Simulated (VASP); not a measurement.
# Zn in VASP: single point with PBE

Aim: the single point of Zn with PBE.

Program: VASP 6.6.1. These are calculated values, not measurements. Logs are shortened: lines on timing, memory, paths and dates and some standing lists are left out, and cuts for length are marked.

## (1) The cell of the first run

The cell holds a sublattice, 3 atoms: a = 4.464 Å, b = 4.464 Å, c = 4.464 Å, α = 60.00°, β = 60.00°, γ = 60.00°.

## (2) Single point, PBE

INCAR reads:

```
SYSTEM = Zn
  ALGO = Normal
  EDIFF = 1E-6
  ENCUT = 400
  GGA = PE
  GGA_COMPAT = .FALSE.
  ISIF = 2
  ISMEAR = 0
  LASPH = .TRUE.
  LCHARG = .FALSE.
  LREAL = .FALSE.
  LWAVE = .FALSE.
  NBANDS = 25
  NELM = 120
  PREC = Accurate
  SIGMA = 0.1
```

KPOINTS reads:

```
k-points
0
G
  10 10 10
  0 0 0
```

POSCAR reads:

```
Zn
1.0
    0.0000000000      3.1563880400      3.1563880400
    3.1563880400      0.0000000000      3.1563880400
    3.1563880400      3.1563880400      0.0000000000
Zn
3
Direct
    0.2500000000      0.2500000000      0.2500000000
    0.7500000000      0.7500000000      0.7500000000
    0.5000000000      0.5000000000      0.5000000000
```

Potentials or basis: VASP PAW PBE potentials, release 64 (Zn).

Started as:

```console
> cat potpaw_PBE.64/Zn/POTCAR > POTCAR
> mpirun -np 1 vasp_std > vasp.out
```

OUTCAR:

```text
SYSTEM = Zn
   EDIFF = 1E-6
   ENCUT = 400
   GGA = PE
   ISIF = 2
   ISMEAR = 0
   LASPH = .TRUE.
   LREAL = .FALSE.
   NELM = 120
   PREC = Accurate

 ion  position               nearest neighbor table
   1  0.250  0.250  0.250-   3 2.73   3 2.73   3 2.73   3 2.73
   2  0.750  0.750  0.750-   3 2.73   3 2.73   3 2.73   3 2.73
   3  0.500  0.500  0.500-   1 2.73   1 2.73   1 2.73   1 2.73   2 2.73   2 2.73   2 2.73   2 2.73

  LATTYP: Found a face centered cubic cell.
 ALAT       =     6.3127760800

  Lattice vectors:

 A1 = (   0.0000000000,   3.1563880400,   3.1563880400)
 A2 = (   3.1563880400,   0.0000000000,   3.1563880400)
 A3 = (   3.1563880400,   3.1563880400,   0.0000000000)

Analysis of symmetry for initial positions (statically):
=====================================================================
 Subroutine PRICEL returns:
 Original cell was already a primitive cell.

 Routine SETGRP: Setting up the symmetry group for a
 face centered cubic supercell.

 Subroutine GETGRP returns: Found 48 space group operations
 (whereof 48 operations were pure point group operations)
 out of a pool of 48 trial point group operations.

The static configuration has the point symmetry O_h .

Analysis of symmetry for dynamics (positions and initial velocities):
=====================================================================
 Subroutine PRICEL returns:
 Original cell was already a primitive cell.

 Routine SETGRP: Setting up the symmetry group for a
 face centered cubic supercell.

 Subroutine GETGRP returns: Found 48 space group operations
 (whereof 48 operations were pure point group operations)
 out of a pool of 48 trial point group operations.

The dynamic configuration has the point symmetry O_h .

 Subroutine INISYM returns: Found 48 space group operations
 (whereof 48 operations are pure point group operations),
 and found     1 'primitive' translations

----------------------------------------------------------------------------------------

                                     Primitive cell

  volume of cell :      62.8928

  direct lattice vectors                    reciprocal lattice vectors
     0.000000000  3.156388040  3.156388040    -0.158408913  0.158408913  0.158408913
     3.156388040  0.000000000  3.156388040     0.158408913 -0.158408913  0.158408913
     3.156388040  3.156388040  0.000000000     0.158408913  0.158408913 -0.158408913

  length of vectors
     4.463806774  4.463806774  4.463806774     0.274372287  0.274372287  0.274372287

  position of ions in fractional coordinates (direct lattice)
     0.250000000  0.250000000  0.250000000
     0.750000000  0.750000000  0.750000000
     0.500000000  0.500000000  0.500000000

  ion indices of the primitive-cell ions
   primitive index   ion index
                 1           1
                 2           2
                 3           3

----------------------------------------------------------------------------------------

 KPOINTS: k-points

Automatic generation of k-mesh.
 Grid dimensions read from file:
 generate k-points for:   10   10   10

 Generating k-lattice:

  Cartesian coordinates                     Fractional coordinates (reciprocal lattice)
    -0.015840891  0.015840891  0.015840891     0.100000000  0.000000000  0.000000000
     0.015840891 -0.015840891  0.015840891     0.000000000  0.100000000  0.000000000
     0.015840891  0.015840891 -0.015840891     0.000000000  0.000000000  0.100000000

  Length of vectors
     0.027437229  0.027437229  0.027437229

  Shift w.r.t. Gamma in fractional coordinates (k-lattice)
     0.000000000  0.000000000  0.000000000

 Subroutine IBZKPT returns following result:
 ===========================================

 Found     47 irreducible k-points:

 Following reciprocal coordinates:
            Coordinates               Weight
  0.000000  0.000000  0.000000      1.000000
  0.100000  0.000000  0.000000      8.000000
  0.200000  0.000000  0.000000      8.000000
  0.300000  0.000000  0.000000      8.000000
  0.400000  0.000000  0.000000      8.000000
  0.500000  0.000000  0.000000      4.000000
[... 16 lines left out ...]
  0.300000  0.300000  0.000000      6.000000
  0.400000  0.300000  0.000000     24.000000
 [... further k-points ...]
   k-points           NKPTS =     47   k-points in BZ     NKDIM =     47   number of bands    NBANDS=     25
   number of dos      NEDOS =    301   number of ions     NIONS =      3
   total plane-waves  NPLWV =  27000
   dimension x,y,z NGX =    30 NGY =   30 NGZ =   30
   dimension x,y,z NGXF=    60 NGYF=   60 NGZF=   60
   ions per type =               3
   NGX,Y,Z   is equivalent  to a cutoff of  11.17, 11.17, 11.17 a.u.
   NGXF,Y,Z  is equivalent  to a cutoff of  22.35, 22.35, 22.35 a.u.
 SYSTEM =  Zn
   PREC   = accura    normal or accurate (medium, high low for compatibility)
   ISTART =      0    job   : 0-new  1-cont  2-samecut
   ICHARG =      2    charge: 1-file 2-atom 10-const
   ISPIN  =      1    spin polarized calculation?
   LNONCOLLINEAR =      F non collinear calculations
   LSORBIT =      F    spin-orbit coupling
   LASPH  =      T    aspherical Exc in radial PAW
   ENCUT  =  400.0 eV  29.40 Ry    5.42 a.u.   7.28  7.28  7.28*2*pi/ulx,y,z
   NELM   =    120;   NELMIN=  2; NELMDL= -5     # of ELM steps
   EDIFF  = 0.1E-05   stopping-criterion for ELM
   LREAL  =      F    real-space projection
   EDIFFG = 0.1E-04   stopping-criterion for IOM
   NSW    =      0    number of steps for IOM
   IBRION =     -1    ionic relax: 0-MD 1-quasi-New 2-CG
   NFREE  =      0    steps in history (QN), initial steepest desc. (CG)
   ISIF   =      2    stress and relaxation
   ISYM   =      2    0-nonsym 1-usesym 2-fastsym
   POTIM  = 0.5000    time-step for ionic-motion
   TEBEG  =    0.0;   TEEND  =   0.0 temperature during run
   PSTRESS=    0.0 pullay stress
   NELECT =      36.0000    total number of electrons
   NUPDOWN=      -1.0000    fix difference up-down
   EMIN   =  10.00;   EMAX   =-10.00  energy-range for DOS
   EFERMI =   0.00;   METHOD = LEGACY
   ISMEAR =     0;   SIGMA  =   0.10  broadening in eV -4-tet -1-fermi 0-gaus
   EFERMI_NEDOS =   21; number of points for ismear=-14 and -15
   IALGO  =     38    algorithm
   IMIX   =      4    mixing-type and parameters
     AMIX     =   0.40;   BMIX     =  1.00
     AMIX_MAG =   1.60;   BMIX_MAG =  1.00
  volume/ion in A,a.u.               =      20.96       141.47
  Fermi-wavevector in a.u.,A,eV,Ry     =   1.359279  2.568665 25.138661  1.847639
  Thomas-Fermi vector in A             =   2.486041
   LORBIT       =      0    0 simple, 1 ext, 2 COOP (PROOUT), +10 PAW based schemes
   GGA     = PE    functional components
   LHFCALC =     F    Hartree Fock is set to
   AEXX    =    0.0000 exact exchange contribution
   IVDW    =     0    specifies the selected vdW correction
   LEPSILON=     F    determine dielectric tensor
   LRPA    =     F    only Hartree local field effects (RPA)
 non-spin polarized calculation
 Gauss-broadening in eV      SIGMA  =   0.10
  energy-cutoff  :      400.00
  volume of cell :       62.89
 maximum number of plane-waves:      1167
 NGX is ok and might be reduce to    30
   NGX = 15   NGY = 15   NGZ = 15

 number of electron      35.9999948 magnetization

 Free energy of the ion-electron system (eV)
  ---------------------------------------------------
  ext. energy  EPLUGINS =         0.00000000
  ---------------------------------------------------
  free energy    TOTEN  =        -2.79961737 eV

  energy without entropy =       -2.79491310  energy(sigma->0) =       -2.79726523

 E-fermi :   0.9104     XC(G=0):  -9.8178

 val. band max:        0.7807154888   @ k =   0.5000   0.3000   0.1000
 cond. band min:       0.9159724937   @ k =   0.4000   0.3000   0.0000
 fundamental gap:      0.1352570049
 Fermi energy:         0.9103589827

 k-point     1 :       0.0000    0.0000    0.0000
  band No.  band energies     occupation
      1      -7.2481      2.00000
      2      -6.5126      2.00000
      3      -6.5126      2.00000
      4      -6.3789      2.00000
      5      -6.3789      2.00000
      6      -6.3789      2.00000
[... 17 lines left out ...]
     24       5.8424      0.00000
     25       8.7168      0.00000

 k-point     2 :       0.1000    0.0000    0.0000
  band No.  band energies     occupation
      1      -7.1424      2.00000
      2      -6.4989      2.00000
      3      -6.4989      2.00000
      4      -6.3977      2.00000
      5      -6.3892      2.00000
      6      -6.3892      2.00000
[... 17 lines left out ...]
     24       7.0918      0.00000
     25       8.3622      0.00000

 k-point     3 :       0.2000    0.0000    0.0000
  band No.  band energies     occupation
      1      -6.8485      2.00000
      2      -6.4602      2.00000
      3      -6.4602      2.00000
      4      -6.4261      2.00000
      5      -6.4117      2.00000
      6      -6.4117      2.00000
[... 17 lines left out ...]
     24       7.7567      0.00000
     25       8.2657      0.00000

 k-point     4 :       0.3000    0.0000    0.0000
  band No.  band energies     occupation
      1      -6.5047      2.00000
      2      -6.4361      2.00000
      3      -6.4361      2.00000
      4      -6.4309      2.00000
      5      -6.4011      2.00000
      6      -6.4011      2.00000
[... 17 lines left out ...]
     24       8.4910      0.00000
     25       9.0427      0.00000

 k-point     5 :       0.4000    0.0000    0.0000
  band No.  band energies     occupation
      1      -6.4518      2.00000
      2      -6.4518      2.00000
      3      -6.4427      2.00000
      4      -6.3434      2.00000
      5      -6.3434      2.00000
      6      -6.3061      2.00000
[... 17 lines left out ...]
     24       9.8934      0.00000
     25      10.3221      0.00000

 k-point     6 :       0.5000    0.0000    0.0000
  band No.  band energies     occupation
      1      -6.4577      2.00000
      2      -6.4577      2.00000
      3      -6.4365      2.00000
      4      -6.3161      2.00000
      5      -6.3161      2.00000
      6      -6.2634      2.00000
[... 17 lines left out ...]
     24      11.3776      0.00000
     25      11.3788      0.00000
[... 393 lines left out ...]
 k-point    21 :      -0.3000    0.2000    0.0000
  band No.  band energies     occupation
      1      -6.5097      2.00000
      2      -6.4504      2.00000
      3      -6.4407      2.00000
      4      -6.3638      2.00000
      5      -6.3225      2.00000
      6      -6.3033      2.00000
[... 17 lines left out ...]
     24       8.5889      0.00000
     25       9.2106      0.00000

 k-point    22 :      -0.2000    0.2000    0.0000
  band No.  band energies     occupation
      1      -6.5134      2.00000
      2      -6.4332      2.00000
      3      -6.4325      2.00000
      4      -6.4290      2.00000
      5      -6.3810      2.00000
      6      -6.3556      2.00000
[... 17 lines left out ...]
     24       7.8127      0.00000
     25       9.0024      0.00000

 k-point    23 :       0.3000    0.3000    0.0000
  band No.  band energies     occupation
      1      -6.5202      2.00000
      2      -6.4793      2.00000
      3      -6.4439      2.00000
      4      -6.4439      2.00000
      5      -6.3595      2.00000
      6      -6.2241      2.00000
[... 17 lines left out ...]
     24       9.6926      0.00000
     25      10.3383      0.00000

 k-point    24 :       0.4000    0.3000    0.0000
  band No.  band energies     occupation
      1      -6.5118      2.00000
      2      -6.4880      2.00000
      3      -6.4533      2.00000
      4      -6.4507      2.00000
      5      -6.3050      2.00000
      6      -6.1822      2.00000
[... 17 lines left out ...]
     24      10.4708      0.00000
     25      11.7350      0.00000

 [... further k-points ...]

------------------------ aborting loop because EDIFF is reached ----------------------------------------

  FORCE on cell =-STRESS in cart. coord.  units (eV):
  Direction    XX          YY          ZZ          XY          YZ          ZX
  --------------------------------------------------------------------------------------
  -------------------------------------------------------------------------------------
  Total       -2.6792312     -2.6792312     -2.6792312      0.0000000      0.0000000     -0.0000000
  in kB      -68.2526648    -68.2526648    -68.2526648      0.0000000      0.0000000     -0.0000000
  external PRESSURE =     -68.2526648 kB  Pullay stress =       0.0000000 kB

 VOLUME and BASIS-vectors are now :
 -----------------------------------------------------------------------------
  energy-cutoff  :      400.00
  volume of cell :       62.89
      direct lattice vectors                 reciprocal lattice vectors
     0.000000000  3.156388040  3.156388040    -0.158408913  0.158408913  0.158408913
     3.156388040  0.000000000  3.156388040     0.158408913 -0.158408913  0.158408913
     3.156388040  3.156388040  0.000000000     0.158408913  0.158408913 -0.158408913

 POSITION                                       TOTAL-FORCE (eV/Angst)
 -----------------------------------------------------------------------------------
      1.57819      1.57819      1.57819         0.000000      0.000000      0.000000
      4.73458      4.73458      4.73458        -0.000000     -0.000000     -0.000000
      3.15639      3.15639      3.15639         0.000000      0.000000      0.000000
 -----------------------------------------------------------------------------------
    total drift:                                0.000000     -0.000000      0.000000

  FREE ENERGIE OF THE ION-ELECTRON SYSTEM (eV)
  ---------------------------------------------------
  free  energy   TOTEN  =        -2.7996173663 eV

  energy  without entropy=       -2.7949131033  energy(sigma->0) =       -2.79726523
```

Run time: 24 s. Hardware: 1 thread of Intel Xeon 6975P-C (Granite Rapids), shared host; peak memory 0.18 GiB.

Results:

```yaml
Free_energy: -2.7996 eV
Pressure: -6.8 GPa
Band_gap_on_the_k_mesh: zero (band 18 reaches 4.19 eV, above the bottom of band 19 at -0.46 eV)
```

Levels at points of the mesh, in eV from the Fermi level:
```tsv
k point	band 15	band 16	band 17	band 18	band 19	band 20	band 21	band 22
(0.00, 0.00, 0.00)	-6.61	-6.61	2.76	3.28	3.28	3.28	4.00	4.00
(0.50, 0.00, 0.00)	-6.59	-5.24	-4.66	1.93	1.93	2.21	3.97	3.97
(0.50, 0.50, 0.00)	-6.56	-4.23	-4.01	-0.51	-0.51	-0.31	2.85	9.96
```
